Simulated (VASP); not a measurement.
# Cu in VASP: single point with RPBE

Aim: the single point of Cu with RPBE.

All numbers are computed with VASP 6.6.1; they aren't measurements. Logs are shortened: lines on timing, memory, paths and dates and some standing lists are left out, and cuts for length are marked.

## Step 1: The cell of the first run

The cell holds a single atom in a box, 1 atom: a = 14.000 Å, b = 14.400 Å, c = 14.800 Å, α = 90.00°, β = 90.00°, γ = 90.00°.

## Step 2: Single point, RPBE, collinear spin

The input, INCAR:

```
SYSTEM = Cu
PREC = Accurate ; ENCUT = 520
EDIFF = 1E-6 ; ISMEAR = -1
SIGMA = 0.01 ; LREAL = .FALSE.
LASPH = .TRUE. ; NELM = 200
ALGO = Normal ; ISIF = 2
LWAVE = .FALSE. ; LCHARG = .FALSE.
ISPIN = 2 ; MAGMOM = 1
LORBIT = 11 ; LMAXMIX = 4
GGA = RP ; ISYM = 0
NBANDS = 16 ; GGA_COMPAT = .FALSE.
```

The input, KPOINTS:

```
Automatic mesh
0
G
  1 1 1
  0 0 0
```

The input, POSCAR:

```
Cu
1.0
   14.0000000000      0.0000000000      0.0000000000
    0.0000000000     14.4000000000      0.0000000000
    0.0000000000      0.0000000000     14.8000000000
Cu
1
Direct
    0.5000000000      0.5000000000      0.5000000000
```

Potentials or basis: VASP PAW PBE potentials, release 64 (Cu).

Launch:

```bash
$ cat potpaw_PBE.64/Cu/POTCAR > POTCAR
$ mpirun -np 1 vasp_gam > vasp.out
```

OUTCAR:

```text
SYSTEM = Cu
   PREC = Accurate
   ENCUT = 520
   EDIFF = 1E-6
   ISMEAR = -1
   LREAL = .FALSE.
   LASPH = .TRUE.
   NELM = 200
   ISIF = 2
   ISPIN = 2
   LORBIT = 11
   GGA = RP
   ISYM = 0

 ion  position               nearest neighbor table
   1  0.500  0.500  0.500-

IMPORTANT INFORMATION: All symmetrisations will be switched off!
NOSYMM: (Re-)initialisation of all symmetry stuff for point group C_1.

----------------------------------------------------------------------------------------

                                     Primitive cell

  volume of cell :    2983.6800

  direct lattice vectors                    reciprocal lattice vectors
    14.000000000  0.000000000  0.000000000     0.071428571  0.000000000  0.000000000
     0.000000000 14.400000000  0.000000000     0.000000000  0.069444444  0.000000000
     0.000000000  0.000000000 14.800000000     0.000000000  0.000000000  0.067567568

  length of vectors
    14.000000000 14.400000000 14.800000000     0.071428571  0.069444444  0.067567568

  position of ions in fractional coordinates (direct lattice)
     0.500000000  0.500000000  0.500000000

  ion indices of the primitive-cell ions
   primitive index   ion index
                 1           1

----------------------------------------------------------------------------------------

 KPOINTS: Automatic mesh

Automatic generation of k-mesh.
 Grid dimensions read from file:
 generate k-points for:    1    1    1

 Generating k-lattice:

  Cartesian coordinates                     Fractional coordinates (reciprocal lattice)
     0.071428571  0.000000000  0.000000000     1.000000000  0.000000000  0.000000000
     0.000000000  0.069444444  0.000000000     0.000000000  1.000000000  0.000000000
     0.000000000  0.000000000  0.067567568     0.000000000  0.000000000  1.000000000

  Length of vectors
     0.071428571  0.069444444  0.067567568

  Shift w.r.t. Gamma in fractional coordinates (k-lattice)
     0.000000000  0.000000000  0.000000000

 Subroutine IBZKPT returns following result:
 ===========================================

 Found      1 irreducible k-points:

 Following reciprocal coordinates:
            Coordinates               Weight
  0.000000  0.000000  0.000000      1.000000
   k-points           NKPTS =      1   k-points in BZ     NKDIM =      1   number of bands    NBANDS=     16
   number of dos      NEDOS =    301   number of ions     NIONS =      1
   total plane-waves  NPLWV = ******
   dimension x,y,z NGX =   108 NGY =  108 NGZ =  112
   dimension x,y,z NGXF=   216 NGYF=  216 NGZF=  224
   ions per type =               1
   NGX,Y,Z   is equivalent  to a cutoff of  12.82, 12.47, 12.58 a.u.
   NGXF,Y,Z  is equivalent  to a cutoff of  25.65, 24.94, 25.16 a.u.
 SYSTEM =  Cu
   PREC   = accura    normal or accurate (medium, high low for compatibility)
   ISTART =      0    job   : 0-new  1-cont  2-samecut
   ICHARG =      2    charge: 1-file 2-atom 10-const
   ISPIN  =      2    spin polarized calculation?
   LNONCOLLINEAR =      F non collinear calculations
   LSORBIT =      F    spin-orbit coupling
   LASPH  =      T    aspherical Exc in radial PAW
   ENCUT  =  520.0 eV  38.22 Ry    6.18 a.u.  26.03 26.77 27.52*2*pi/ulx,y,z
   NELM   =    200;   NELMIN=  2; NELMDL= -5     # of ELM steps
   EDIFF  = 0.1E-05   stopping-criterion for ELM
   LREAL  =      F    real-space projection
   EDIFFG = 0.1E-04   stopping-criterion for IOM
   NSW    =      0    number of steps for IOM
   IBRION =     -1    ionic relax: 0-MD 1-quasi-New 2-CG
   NFREE  =      0    steps in history (QN), initial steepest desc. (CG)
   ISIF   =      2    stress and relaxation
   ISYM   =      0    0-nonsym 1-usesym 2-fastsym
   POTIM  = 0.5000    time-step for ionic-motion
   TEBEG  =    0.0;   TEEND  =   0.0 temperature during run
   PSTRESS=    0.0 pullay stress
   NELECT =      11.0000    total number of electrons
   NUPDOWN=      -1.0000    fix difference up-down
   EMIN   =  10.00;   EMAX   =-10.00  energy-range for DOS
   EFERMI =   0.00;   METHOD = LEGACY
   ISMEAR =    -1;   SIGMA  =   0.01  broadening in eV -4-tet -1-fermi 0-gaus
   EFERMI_NEDOS =   21; number of points for ismear=-14 and -15
   IALGO  =     38    algorithm
   IMIX   =      4    mixing-type and parameters
     AMIX     =   0.40;   BMIX     =  1.00
     AMIX_MAG =   1.60;   BMIX_MAG =  1.00
  volume/ion in A,a.u.               =    2983.68     20134.87
  Fermi-wavevector in a.u.,A,eV,Ry     =   0.252904  0.477918  0.870232  0.063960
  Thomas-Fermi vector in A             =   1.072337
   LORBIT       =     11    0 simple, 1 ext, 2 COOP (PROOUT), +10 PAW based schemes
   GGA     = RP    functional components
   LHFCALC =     F    Hartree Fock is set to
   AEXX    =    0.0000 exact exchange contribution
   IVDW    =     0    specifies the selected vdW correction
   LEPSILON=     F    determine dielectric tensor
   LRPA    =     F    only Hartree local field effects (RPA)
 spin polarized calculation
  energy-cutoff  :      520.00
  volume of cell :     2983.68
 maximum number of plane-waves:     40220
 NGX is ok and might be reduce to   108

 number of electron      11.0000021 magnetization       1.0000000

 Free energy of the ion-electron system (eV)
  ---------------------------------------------------
  ext. energy  EPLUGINS =         0.00000000
  ---------------------------------------------------
  free energy    TOTEN  =        -0.25105734 eV

  energy without entropy =       -0.25105734  energy(sigma->0) =       -0.25105734

 E-fermi :  -4.5095     XC(G=0):  -0.3204

 val. band max:       -4.7578727717   @ k =   0.0000   0.0000   0.0000
 cond. band min:      -3.9522569946   @ k =   0.0000   0.0000   0.0000
 fundamental gap:      0.8056157771
 Fermi energy:        -4.5094734098

 spin component 1

 k-point     1 :       0.0000    0.0000    0.0000
  band No.  band energies     occupation
      1      -4.9244      1.00000
      2      -4.9244      1.00000
      3      -4.9244      1.00000
      4      -4.9244      1.00000
      5      -4.9244      1.00000
      6      -4.8787      1.00000
[... 8 lines left out ...]
     15       0.7379      0.00000
     16       0.7781      0.00000
 Fermi energy:        -4.5094734098

 spin component 2

 k-point     1 :       0.0000    0.0000    0.0000
  band No.  band energies     occupation
      1      -4.7579      1.00000
      2      -4.7579      1.00000
      3      -4.7579      1.00000
      4      -4.7579      1.00000
      5      -4.7579      1.00000
      6      -3.9523      0.00000
[... 8 lines left out ...]
     15       0.8812      0.00000
     16       0.9192      0.00000

------------------------ aborting loop because EDIFF is reached ----------------------------------------

  FORCE on cell =-STRESS in cart. coord.  units (eV):
  Direction    XX          YY          ZZ          XY          YZ          ZX
  --------------------------------------------------------------------------------------
  -------------------------------------------------------------------------------------
  Total       -0.0048043     -0.0082844     -0.0073104     -0.0000078     -0.0000071      0.0000131
  in kB       -0.0025798     -0.0044485     -0.0039255     -0.0000042     -0.0000038      0.0000071
  external PRESSURE =      -0.0036513 kB  Pullay stress =       0.0000000 kB

 VOLUME and BASIS-vectors are now :
 -----------------------------------------------------------------------------
  energy-cutoff  :      520.00
  volume of cell :     2983.68
      direct lattice vectors                 reciprocal lattice vectors
    14.000000000  0.000000000  0.000000000     0.071428571  0.000000000  0.000000000
     0.000000000 14.400000000  0.000000000     0.000000000  0.069444444  0.000000000
     0.000000000  0.000000000 14.800000000     0.000000000  0.000000000  0.067567568

 POSITION                                       TOTAL-FORCE (eV/Angst)
 -----------------------------------------------------------------------------------
      7.00000      7.20000      7.40000         0.000000      0.000000     -0.000000
 -----------------------------------------------------------------------------------
    total drift:                                0.000000      0.000000     -0.000000

  FREE ENERGIE OF THE ION-ELECTRON SYSTEM (eV)
  ---------------------------------------------------
  free  energy   TOTEN  =        -0.2510573410 eV

  energy  without entropy=       -0.2510573409  energy(sigma->0) =       -0.25105734

 total charge

# of ion       s       p       d       tot
------------------------------------------
    1        0.345   0.000   9.426   9.771

 magnetization (x)

# of ion       s       p       d       tot
------------------------------------------
    1        0.345  -0.000  -0.039   0.306
```

It took 7.6 min on 1 thread of Intel Xeon (Emerald Rapids), shared host; peak memory 2.7 GiB.

Results:

| Property | Result |
| --- | --- |
| Free energy | -0.2511 eV |
| Pressure | 0.0 GPa |
| Band gap on the k mesh | 0.81 eV |
| Net moment | 1.00 μB per cell |
| Site moments | Cu +0.31 μB |
| Valence electrons inside the program's atomic spheres | Cu 9.77 |

Caveat: the PAW data sets were made with another functional, which shifts forces and pressure a little.
